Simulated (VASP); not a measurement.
A run of VASP 6.6.1 is set up as follows.

File INCAR:

```
SYSTEM = Li8Nb8HO23
  ALGO = Normal
  EDIFF = 1E-7
  ENCUT = 520
  GGA = PE
  ISIF = 2
  ISMEAR = 0
  ISPIN = 2
  LASPH = .True.
  LCHARG = .False.
  LMAXMIX = 4
  LORBIT = 11
  LREAL = Auto
  LWAVE = .False.
  MAGMOM = 0 0 0 0 0 0 0 0 0.02 0.03 0.08 0.04 0.05 0.18 0.07 0.03 0 0 0 0 0 0 0 0 0 0 0 0 -0.01 -0.01 0 0 -0.01 0 0.01 0 0 0 0 0
  NBANDS = 164
  NELM = 150
  NUPDOWN = 1.0
  PREC = Accurate
  SIGMA = 0.01
```

File KPOINTS:

```
Automatic mesh
0
Gamma
  1 1 1
  0.25 0.25 0.25
```

POSCAR

```
Li8Nb8HO23
1.0
    2.5949501400      1.4981951600      4.6722232500
   -5.1899002700      2.9963903200      9.3444465000
    0.0000000000     -5.9927806400      9.3444465000
Li Nb O H
8 8 23 1
Direct
    0.7299538062      0.3462489120      0.3570180628
    0.2109126290      0.1233429917      0.1061675544
    0.7068513405      0.3589055255      0.8649521710
    0.2218404432      0.1108971126      0.6071467457
    0.7198804954      0.8616954165      0.3694547773
    0.2225049806      0.6090785160      0.1110819046
    0.7191680482      0.8566418524      0.8600586397
    0.2038202295      0.6163602275      0.6135235062
    0.9854379818      0.5023904013      0.5018221833
    0.5001336782      0.2508851027      0.2502763343
    0.9947820447      0.5065539292      1.0013896504
    0.4903058695      0.2527588760      0.7539251502
    0.9991115289      1.0026793924      0.5026344751
    0.4957164957      0.7699741631      0.2455420595
    1.0088388435      1.0041248490      0.9939237936
    0.5014531976      0.7498933880      0.7519826711
    0.2860651000      0.3256071111      0.4416305556
    0.6453398123      0.4396614444      0.1375776505
    0.8946340630      0.1376348818      0.3212636887
    0.3915924294      0.0694311196      0.3932231017
    0.7803527067      0.1887409151      0.0736884280
    0.1437082286      0.3826084184      0.1959284609
    0.2834077513      0.3212666410      0.9396518670
    0.6326621951      0.4479815533      0.6351785736
    0.8953880698      0.1423320430      0.8167505595
    0.3908994988      0.0680093352      0.8896441992
    0.7786972579      0.1905090950      0.5740869155
    0.1464482367      0.3901878556      0.6882307329
    0.2843403817      0.8198570270      0.4434679724
    0.6413817266      0.9462318174      0.1277137499
    0.8910659491      0.6376437304      0.3186138102
    0.7722745806      0.6821151208      0.0805349658
    0.1340020163      0.8826770920      0.1994514716
    0.2799121765      0.8191768003      0.9437386991
    0.6439089229      0.9420332287      0.6382488715
    0.8881414901      0.6401732643      0.8199756786
    0.3916644437      0.5687979919      0.8891223311
    0.7905170363      0.6896701925      0.5702937297
    0.1434375215      0.8848210299      0.6963980195
    0.3849268728      0.5731416356      0.3874262882
```

Potentials or basis: VASP PAW PBE potentials, release 64 (Li_sv, Nb_sv, O, H).

Launch:

```console
$ cat potpaw_PBE.64/Li_sv/POTCAR potpaw_PBE.64/Nb_sv/POTCAR potpaw_PBE.64/O/POTCAR potpaw_PBE.64/H/POTCAR > POTCAR
$ mpirun -np 1 vasp_std > vasp.out
```

Question: Estimate the largest force.

Answer: 0.046 eV/Å.

Forces in eV/Å, atoms in the order of the input:
```
Li   0.001 -0.008  0.001
Li   0.000 -0.002 -0.003
Li   0.005 -0.001 -0.003
Li  -0.001  0.001  0.003
Li   0.006 -0.001 -0.004
Li  -0.002  0.007 -0.006
Li   0.004  0.002 -0.002
Li   0.005 -0.005 -0.003
Nb   0.017  0.009  0.042
Nb  -0.002 -0.004  0.034
Nb   0.003  0.016  0.029
Nb   0.008 -0.004  0.014
Nb   0.000 -0.017  0.036
Nb   0.016 -0.002  0.005
Nb   0.001  0.014  0.015
Nb   0.007  0.005  0.027
O   -0.020  0.008  0.000
O    0.006 -0.003 -0.001
O   -0.016 -0.005 -0.006
O   -0.011  0.006 -0.007
O    0.008 -0.010 -0.007
O   -0.004  0.008 -0.009
O   -0.022  0.012 -0.001
O    0.011 -0.007 -0.011
O   -0.003 -0.022 -0.011
O   -0.016  0.003 -0.010
O    0.002 -0.019 -0.008
O    0.007  0.002 -0.018
O   -0.011 -0.002  0.000
O    0.014  0.003  0.000
O    0.003 -0.007 -0.002
O    0.016 -0.017 -0.014
O   -0.005  0.027 -0.016
O   -0.015  0.010 -0.001
O    0.008  0.002 -0.005
O   -0.004 -0.003 -0.007
O   -0.009 -0.009 -0.009
O    0.016 -0.013 -0.015
O   -0.008  0.014 -0.021
H   -0.012  0.013 -0.008
```

Caveat: the k points lie up to 1.14 Å⁻¹ apart, too coarse for converged energies, forces and pressures; the total moment is fixed, so each spin has its own Fermi level and the state may be an excited one.

Time and hardware: the PBE single point behind this (40 atoms in its input) took 10 min on one MPI rank of Intel Xeon Platinum 8559C (Emerald Rapids). The host was shared with other jobs, which can slow a run.
